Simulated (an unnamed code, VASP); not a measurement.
AlP: VASP beside the unnamed code

The input POSCAR:

```
AlP
1.0
    0.0000000000      2.7392572093      2.7392572093
    2.7726761473      0.0000000000      2.7392572093
    2.7726761473      2.7392572093      0.0000000000
Al P
1 1
Direct
    0.0000000000      0.0000000000      0.0000000000
    0.2500000000      0.2500000000      0.2500000000
```

File INCAR.step1:

```
ALGO = Normal ; EDIFF = 1E-5
ENCUT = 400 ; GGA = PE
GGA_COMPAT = F ; ISIF = 2
ISMEAR = 0 ; LASPH = T
LCHARG = F ; LREAL = F
LWAVE = T ; NBANDS = 11
NELM = 120 ; PREC = Accurate
SIGMA = 0.01
```

The input INCAR.step2:

```
ALGO = Normal ; EDIFF = 1E-6
ENCUT = 400 ; GGA = PE
GGA_COMPAT = F ; HFSCREEN = 0.2079
ISIF = 2 ; ISMEAR = 0
ISTART = 1 ; LASPH = T
LCHARG = F ; LHFCALC = T
LREAL = F ; LWAVE = F
NBANDS = 11 ; NELM = 120
PREC = Accurate ; PRECFOCK = Normal
SIGMA = 0.01
```

Contents of KPOINTS:

```
k-points
0
Gamma
  6 6 6
```

Input for the unnamed code:

```yaml
crystal:
  lattice:
    - [0.0, 2.7392572093, 2.7392572093]
    - [2.7726761473, 0.0, 2.7392572093]
    - [2.7726761473, 2.7392572093, 0.0]
  atoms:
    - { symbol: Al, position: [0.0, 0.0, 0.0] }
    - { symbol: P, position: [0.25, 0.25, 0.25] }
kpoints:
  mp_grid: { grid: [6, 6, 6] }
  band_path:
    path:
      - [0.0, 0.0, 0.0]
      - [-0.5, -0.5, 0.0]
      - [-0.375, -0.375, 0.25]
      - [-0.375, 0.0, 0.375]
      - [0.0, 0.0, 0.5]
      - [-0.5, -0.25, 0.25]
    npoints: 1
hamiltonian:
  xc: hse06
scf:
  occupations: { method: fixed }
  n_extra_bands: 4
output:
  forces: true
  stress: true
  eigenvalues: true
```

Change from the starting cell: uniaxial_x strain +1.2%.

Alike in both runs: task single point; functional HSE06; k mesh 6 × 6 × 6; no spin polarisation.

```csv
,VASP,unnamed code
version,VASP 6.6.1,unnamed code
potentials or method,"VASP PAW PBE potentials, release 64 (Al, P)","plane waves, PAW"
plane-wave cutoff (eV),400,420
occupations,"gaussian, width 0.01 eV",fixed
valence electrons in the cell,8,8
```

|  | VASP | unnamed code | unnamed code less VASP |
| --- | --- | --- | --- |
| gap on the k mesh at the Fermi level (eV) | 2.27 | 2.27 | -0.002 |
| pressure (GPa) | -1.4 | -1.2 | +0.24 |
| traceless stress, the component that is largest in VASP (GPa) | -0.59 | -0.59 | +0.005 |

The unnamed code's warnings: stress exchange threshold loose, stress scf threshold loose.

How long it took:

|  | VASP | unnamed code |
| --- | --- | --- |
| wall time | not given | 22 s |
| run on | 1 core | 4 threads |
| processor | Intel Xeon 8259CL | not recorded |
| launch command | `mpirun -np 1 vasp_std > vasp.out` | `dft run input.yaml --threads 4 --pin off --max-ram 3686MiB --backend cpu --events-out ev --progress --plain --runs-dir out` |

Each run was timed once on a shared host, so it is rough. A time includes anything else that the run computed. The unnamed code was a development build. These times show the scale of the cost.
